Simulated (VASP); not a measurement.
# Ir (P6_3/mmc) in VASP: notebook

Runs on Ir. Level: LDA. Tasks: single point.

Everything below comes from runs of VASP 6.6.1. Logs are shortened: lines on timing, memory, paths and dates and some standing lists are left out, and cuts for length are marked.

### 1 The cell of the first run

Symmetry: P6_3/mmc, No. 194, hexagonal system. The conventional cell has a = 2.895 Å, b = 2.895 Å, c = 4.459 Å, α = 90.00°, β = 90.00°, γ = 120.00°. Ir (site symmetry -6m2) has 12 Ir at 2.79 to 2.89 Å within 3.7 Å.

This isn't the form of Ir at room conditions, which is fcc.

### 2 Single point, LDA

File INCAR:

```
ALGO = Fast
EDIFF = 1E-6
ENCUT = 520
GGA = CA
ISIF = 2
ISMEAR = 0
LASPH = T
LCHARG = F
LREAL = F
LWAVE = F
NBANDS = 16
NELM = 60
PREC = Accurate
SIGMA = 0.15
```

File KPOINTS:

```
k-points
0
Gamma
  18 18 10
```

File POSCAR:

```
Ir
1.0
    2.8946000000      0.0000000000      0.0000000000
   -1.4473000000      2.5067971338      0.0000000000
    0.0000000000      0.0000000000      4.4593000000
Ir
2
Direct
    0.6666666667      0.3333333333      0.7500000000
    0.3333333333      0.6666666667      0.2500000000
```

Potentials or basis: VASP PAW LDA potentials, release 64 (Ir).

Started as:

```
$ cat potpaw_LDA.64/Ir/POTCAR > POTCAR
$ mpirun -np 1 vasp_std > vasp.out
```

OUTCAR:

```text
EDIFF = 1E-6
   ENCUT = 520
   GGA = CA
   ISIF = 2
   ISMEAR = 0
   LASPH = T
   LREAL = F
   NELM = 60
   PREC = Accurate

 ion  position               nearest neighbor table
   1  0.667  0.333  0.750-   2 2.79   2 2.79   2 2.79   2 2.79   2 2.79   2 2.79
   2  0.333  0.667  0.250-   1 2.79   1 2.79   1 2.79   1 2.79   1 2.79   1 2.79

  LATTYP: Found a hexagonal cell.
 ALAT       =     2.8946000000
 C/A-ratio  =     1.5405582809

  Lattice vectors:

 A1 = (   2.8946000000,   0.0000000000,   0.0000000000)
 A2 = (  -1.4473000000,   2.5067971338,   0.0000000000)
 A3 = (   0.0000000000,   0.0000000000,   4.4593000000)

Analysis of symmetry for initial positions (statically):
=====================================================================
 Subroutine PRICEL returns:
 Original cell was already a primitive cell.

 Routine SETGRP: Setting up the symmetry group for a
 hexagonal supercell.

 Subroutine GETGRP returns: Found 24 space group operations
 (whereof 12 operations were pure point group operations)
 out of a pool of 24 trial point group operations.

The static configuration has the point symmetry D_3d.
 The point group associated with its full space group is D_6h.

Analysis of symmetry for dynamics (positions and initial velocities):
=====================================================================
 Subroutine PRICEL returns:
 Original cell was already a primitive cell.

 Routine SETGRP: Setting up the symmetry group for a
 hexagonal supercell.

 Subroutine GETGRP returns: Found 24 space group operations
 (whereof 12 operations were pure point group operations)
 out of a pool of 24 trial point group operations.

The dynamic configuration has the point symmetry D_3d.
 The point group associated with its full space group is D_6h.

 Subroutine INISYM returns: Found 24 space group operations
 (whereof 12 operations are pure point group operations),
 and found     1 'primitive' translations

----------------------------------------------------------------------------------------

                                     Primitive cell

  volume of cell :      32.3575

  direct lattice vectors                    reciprocal lattice vectors
     2.894600000  0.000000000  0.000000000     0.345470877  0.199457704  0.000000000
    -1.447300000  2.506797134  0.000000000     0.000000000  0.398915407  0.000000000
     0.000000000  0.000000000  4.459300000     0.000000000  0.000000000  0.224250443

  length of vectors
     2.894600000  2.894600000  4.459300000     0.398915407  0.398915407  0.224250443

  position of ions in fractional coordinates (direct lattice)
     0.666666667  0.333333333  0.750000000
     0.333333333  0.666666667  0.250000000

  ion indices of the primitive-cell ions
   primitive index   ion index
                 1           1
                 2           2

----------------------------------------------------------------------------------------

 KPOINTS: k-points

Automatic generation of k-mesh.
 Grid dimensions read from file:
 generate k-points for:   18   18   10

 Generating k-lattice:

  Cartesian coordinates                     Fractional coordinates (reciprocal lattice)
     0.019192826  0.011080984  0.000000000     0.055555556 -0.000000000  0.000000000
     0.000000000  0.022161967  0.000000000     0.000000000  0.055555556  0.000000000
     0.000000000  0.000000000  0.022425044     0.000000000  0.000000000  0.100000000

  Length of vectors
     0.022161967  0.022161967  0.022425044

  Shift w.r.t. Gamma in fractional coordinates (k-lattice)
     0.000000000  0.000000000  0.000000000

 Subroutine IBZKPT returns following result:
 ===========================================

 Found    222 irreducible k-points:

 Following reciprocal coordinates:
            Coordinates               Weight
  0.000000  0.000000  0.000000      1.000000
  0.055556  0.000000  0.000000      6.000000
  0.111111  0.000000  0.000000      6.000000
  0.166667  0.000000  0.000000      6.000000
  0.222222  0.000000  0.000000      6.000000
  0.277778  0.000000  0.000000      6.000000
[... 16 lines left out ...]
  0.333333  0.111111  0.000000     12.000000
  0.388889  0.111111  0.000000     12.000000
 [... further k-points ...]
   k-points           NKPTS =    222   k-points in BZ     NKDIM =    222   number of bands    NBANDS=     16
   number of dos      NEDOS =    301   number of ions     NIONS =      2
   total plane-waves  NPLWV =  20736
   dimension x,y,z NGX =    24 NGY =   24 NGZ =   36
   dimension x,y,z NGXF=    48 NGYF=   48 NGZF=   72
   ions per type =               2
   NGX,Y,Z   is equivalent  to a cutoff of  13.78, 13.78, 13.42 a.u.
   NGXF,Y,Z  is equivalent  to a cutoff of  27.57, 27.57, 26.84 a.u.
 SYSTEM =  unknown system
   PREC   = accura    normal or accurate (medium, high low for compatibility)
   ISTART =      0    job   : 0-new  1-cont  2-samecut
   ICHARG =      2    charge: 1-file 2-atom 10-const
   ISPIN  =      1    spin polarized calculation?
   LNONCOLLINEAR =      F non collinear calculations
   LSORBIT =      F    spin-orbit coupling
   LASPH  =      T    aspherical Exc in radial PAW
   ENCUT  =  520.0 eV  38.22 Ry    6.18 a.u.   5.38  5.38  8.29*2*pi/ulx,y,z
   NELM   =     60;   NELMIN=  2; NELMDL= -5     # of ELM steps
   EDIFF  = 0.1E-05   stopping-criterion for ELM
   LREAL  =      F    real-space projection
   EDIFFG = 0.1E-04   stopping-criterion for IOM
   NSW    =      0    number of steps for IOM
   IBRION =     -1    ionic relax: 0-MD 1-quasi-New 2-CG
   NFREE  =      0    steps in history (QN), initial steepest desc. (CG)
   ISIF   =      2    stress and relaxation
   ISYM   =      2    0-nonsym 1-usesym 2-fastsym
   POTIM  = 0.5000    time-step for ionic-motion
   TEBEG  =    0.0;   TEEND  =   0.0 temperature during run
   PSTRESS=    0.0 pullay stress
   NELECT =      18.0000    total number of electrons
   NUPDOWN=      -1.0000    fix difference up-down
   EMIN   =  10.00;   EMAX   =-10.00  energy-range for DOS
   EFERMI =   0.00;   METHOD = LEGACY
   ISMEAR =     0;   SIGMA  =   0.15  broadening in eV -4-tet -1-fermi 0-gaus
   EFERMI_NEDOS =   21; number of points for ismear=-14 and -15
   IALGO  =     68    algorithm
   IMIX   =      4    mixing-type and parameters
     AMIX     =   0.40;   BMIX     =  1.00
     AMIX_MAG =   1.60;   BMIX_MAG =  1.00
  volume/ion in A,a.u.               =      16.18       109.18
  Fermi-wavevector in a.u.,A,eV,Ry     =   1.346400  2.544328 24.664555  1.812794
  Thomas-Fermi vector in A             =   2.474235
   LORBIT       =      0    0 simple, 1 ext, 2 COOP (PROOUT), +10 PAW based schemes
   GGA     = CA    functional components
   LHFCALC =     F    Hartree Fock is set to
   AEXX    =    0.0000 exact exchange contribution
   IVDW    =     0    specifies the selected vdW correction
   LEPSILON=     F    determine dielectric tensor
   LRPA    =     F    only Hartree local field effects (RPA)
 non-spin polarized calculation
 RMM-DIIS sequential band-by-band and
 Gauss-broadening in eV      SIGMA  =   0.15
  energy-cutoff  :      520.00
  volume of cell :       32.36
 maximum number of plane-waves:       899
 NGX is ok and might be reduce to    24

 number of electron      18.0000000 magnetization

 Free energy of the ion-electron system (eV)
  ---------------------------------------------------
  ext. energy  EPLUGINS =         0.00000000
  ---------------------------------------------------
  free energy    TOTEN  =       -19.84973129 eV

  energy without entropy =      -19.81266998  energy(sigma->0) =      -19.83120063

 E-fermi :   8.2239     XC(G=0): -13.3711

 val. band max:        8.2211742677   @ k =   0.1667   0.0000   0.5000
 cond. band min:       8.2272338585   @ k =   0.3889   0.2222   0.1000
 fundamental gap:      0.0060595908
 Fermi energy:         8.2239316366

 k-point     1 :       0.0000    0.0000    0.0000
  band No.  band energies     occupation
      1      -1.6319      2.00000
      2       1.4438      2.00000
      3       5.0405      2.00000
      4       5.0405      2.00000
      5       5.3889      2.00000
      6       5.6681      2.00000
[... 8 lines left out ...]
     15      25.3086      0.00000
     16      25.5697      0.00000

 k-point     2 :       0.0556    0.0000    0.0000
  band No.  band energies     occupation
      1      -1.5307      2.00000
      2       1.5273      2.00000
      3       4.8613      2.00000
      4       5.1200      2.00000
      5       5.5478      2.00000
      6       5.6244      2.00000
[... 8 lines left out ...]
     15      25.4157      0.00000
     16      25.6257      0.00000

 k-point     3 :       0.1111    0.0000    0.0000
  band No.  band energies     occupation
      1      -1.2335      2.00000
      2       1.7619      2.00000
      3       4.5604      2.00000
      4       5.3550      2.00000
      5       5.4834      2.00000
      6       5.4864      2.00000
[... 8 lines left out ...]
     15      25.0304      0.00000
     16      25.6865      0.00000

 k-point     4 :       0.1667    0.0000    0.0000
  band No.  band energies     occupation
      1      -0.7613      2.00000
      2       2.0892      2.00000
      3       4.2685      2.00000
      4       4.9126      2.00000
      5       5.3236      2.00000
      6       5.4374      2.00000
[... 8 lines left out ...]
     15      24.3980      0.00000
     16      24.7144      0.00000
[... 324 lines left out ...]
 k-point    22 :       0.2778    0.1111    0.0000
  band No.  band energies     occupation
      1       1.3964      2.00000
      2       2.6059      2.00000
      3       3.1429      2.00000
      4       4.0148      2.00000
      5       4.6431      2.00000
      6       5.4614      2.00000
[... 8 lines left out ...]
     15      18.9153      0.00000
     16      23.1271      0.00000

 k-point    23 :       0.3333    0.1111    0.0000
  band No.  band energies     occupation
      1       1.8500      2.00000
      2       2.4407      2.00000
      3       2.8199      2.00000
      4       4.3500      2.00000
      5       4.5467      2.00000
      6       5.5377      2.00000
[... 8 lines left out ...]
     15      17.8757      0.00000
     16      21.7136      0.00000

 k-point    24 :       0.3889    0.1111    0.0000
  band No.  band energies     occupation
      1       2.0865      2.00000
      2       2.3170      2.00000
      3       2.6221      2.00000
      4       4.4923      2.00000
      5       4.6975      2.00000
      6       5.4373      2.00000
[... 8 lines left out ...]
     15      18.1468      0.00000
     16      20.2211      0.00000

 [... further k-points ...]
[... 5 lines left out ...]
  --------------------------------------------------------------------------------------
  -------------------------------------------------------------------------------------
  Total       -8.4575416     -8.4575416     -6.7134413      0.0000000     -0.0000000      0.0000000
  in kB     -418.7745545   -418.7745545   -332.4155552      0.0000000     -0.0000000      0.0000000
  external PRESSURE =    -389.9882214 kB  Pullay stress =       0.0000000 kB

 VOLUME and BASIS-vectors are now :
 -----------------------------------------------------------------------------
  energy-cutoff  :      520.00
  volume of cell :       32.36
      direct lattice vectors                 reciprocal lattice vectors
     2.894600000  0.000000000  0.000000000     0.345470877  0.199457704  0.000000000
    -1.447300000  2.506797134  0.000000000     0.000000000  0.398915407  0.000000000
     0.000000000  0.000000000  4.459300000     0.000000000  0.000000000  0.224250443

 POSITION                                       TOTAL-FORCE (eV/Angst)
 -----------------------------------------------------------------------------------
      1.44730      0.83560      3.34448         0.000000      0.000000      0.000000
     -0.00000      1.67120      1.11482        -0.000000      0.000000      0.000000
 -----------------------------------------------------------------------------------
    total drift:                               -0.000000      0.000000     -0.000000

  FREE ENERGIE OF THE ION-ELECTRON SYSTEM (eV)
  ---------------------------------------------------
  free  energy   TOTEN  =       -19.8497312866 eV

  energy  without entropy=      -19.8126699790  energy(sigma->0) =      -19.83120063
```

Run time: 87 s. Hardware: 1 thread of Intel Xeon Platinum 8259CL at 2.50GHz (Skylake/Cascade Lake), shared host; peak memory 0.22 GiB.

What came out:

| Item | Value |
| --- | --- |
| Free energy | -19.8497 eV |
| Pressure | -39.0 GPa |
| Band gap on the k mesh | zero (bands 9 and 10 overlap by 2.60 eV) |

Caveat: the stress differs along the axes, from -42 to -33 GPa; spin-orbit coupling is left out, which moves the levels of the heavy elements.

### 3 Single point, LDA

This run uses another cell than the first one, of 16.44 Å³/atom.

File INCAR:

```
PREC     = Accurate       # precision mode
ENCUT    = 520            # plane-wave cutoff, eV
EDIFF    = 1E-7           # SCF threshold, eV
ISMEAR   = 0              # smearing method
SIGMA    = 0.15           # smearing width, eV
LREAL    = False          # projectors in reciprocal space
LASPH    = True           # aspherical terms in the spheres
NELM     = 60             # most SCF steps
ALGO     = Fast           # electronic algorithm
ISIF     = 2              # what is computed and relaxed
LWAVE    = False          # write WAVECAR
LCHARG   = True           # write CHGCAR
GGA      = CA             # functional
LELF     = True           # ELF
LVHAR    = True         
NBANDS   = 16             # bands
```

File KPOINTS:

```
Automatic mesh
0
Gamma
  18 18 10
```

POSCAR, as its differences from that of step 2:

```diff
@@ -4,3 +4,3 @@
    -1.4473000000      2.5067971338      0.0000000000
-    0.0000000000      0.0000000000      4.4593000000
+    0.0000000000      0.0000000000      4.5324000000
 Ir
```

Potentials or basis: VASP PAW LDA potentials, release 64 (Ir).

Started as:

```
$ cat potpaw_LDA.64/Ir/POTCAR > POTCAR
$ mpirun -np 1 vasp_std > vasp.out
```

Run time: 97 s. Hardware: 1 thread of Intel Xeon Platinum 8259CL at 2.50GHz (Skylake/Cascade Lake), shared host; peak memory 0.22 GiB.

Results (log left out):

| Property | Result |
| --- | --- |
| Free energy | -19.7307 eV |
| Pressure | -42.1 GPa |
| Band gap on the k mesh | zero (bands 9 and 10 overlap by 2.59 eV) |

Stress tensor (GPa, compression positive):
```
-43.83   0.00   0.00
  0.00 -43.83   0.00
  0.00   0.00 -38.70
```

Levels at points of the mesh, in eV from the Fermi level:
```
           k point  band 6  band 7  band 8  band 9  band 10  band 11  band 12  band 13
(0.00, 0.00, 0.00)   -2.50   -2.50   -2.16   -2.16    -0.06     0.18     0.18     6.20
(0.50, 0.00, 0.00)   -2.71   -2.24    0.32    0.71     0.83     2.33     3.50     7.58
(0.00, 0.00, 0.50)   -3.27   -3.27   -3.27   -0.41    -0.41    -0.41    -0.41    13.52
(0.50, 0.00, 0.50)   -1.83   -0.69   -0.69    0.56     0.56     1.78     1.78     6.28
```

Caveat: the stress differs along the axes, from -44 to -39 GPa; spin-orbit coupling is left out, which moves the levels of the heavy elements.

### 4 Single point, LDA

This run uses another cell than the first one, of 16.71 Å³/atom.

File INCAR:

```
PREC = Accurate
ENCUT = 520
EDIFF = 1E-7
ISMEAR = 0
SIGMA = 0.15
LREAL = F
LASPH = T
NELM = 60
ALGO = Normal
ISIF = 2
LWAVE = F
LCHARG = T
GGA = CA
LELF = T
LVHAR = T
NBANDS = 16
```

KPOINTS is that of step 3.

POSCAR, as its differences from that of step 3:

```diff
@@ -4,3 +4,3 @@
    -1.4473000000      2.5067971338      0.0000000000
-    0.0000000000      0.0000000000      4.5324000000
+    0.0000000000      0.0000000000      4.6055000000
 Ir
```

Started as:

```
$ cat potpaw_LDA.64/Ir/POTCAR > POTCAR
$ mpirun -np 1 vasp_std > vasp.out
```

Run time: 66 s. Hardware: 1 thread of Intel Xeon Platinum 8259CL at 2.50GHz (Skylake/Cascade Lake), shared host; peak memory 0.22 GiB.

Results (log left out):

- Free energy: -19.5947 eV
- Pressure: -44.8 GPa
- Band gap on the k mesh: zero (bands 9 and 10 overlap by 2.57 eV)

Stress tensor (GPa, compression positive):
```
-45.41   0.00   0.00
  0.00 -45.41   0.00
  0.00   0.00 -43.46
```

Levels at points of the mesh, in eV from the Fermi level:
```tsv
k point	band 7	band 8	band 9	band 10	band 11	band 12
(0.00, 0.00, 0.00)	-2.45	-1.99	-1.99	-0.15	0.19	0.19
(0.50, 0.00, 0.00)	-2.25	0.40	0.75	0.76	2.35	3.52
(0.00, 0.00, 0.50)	-3.13	-3.13	-0.40	-0.40	-0.40	-0.40
(0.50, 0.00, 0.50)	-0.64	-0.64	0.61	0.61	1.79	1.79
```

Caveat: the cell stands under tension; spin-orbit coupling is left out, which moves the levels of the heavy elements.

[end of part 1 of 2]
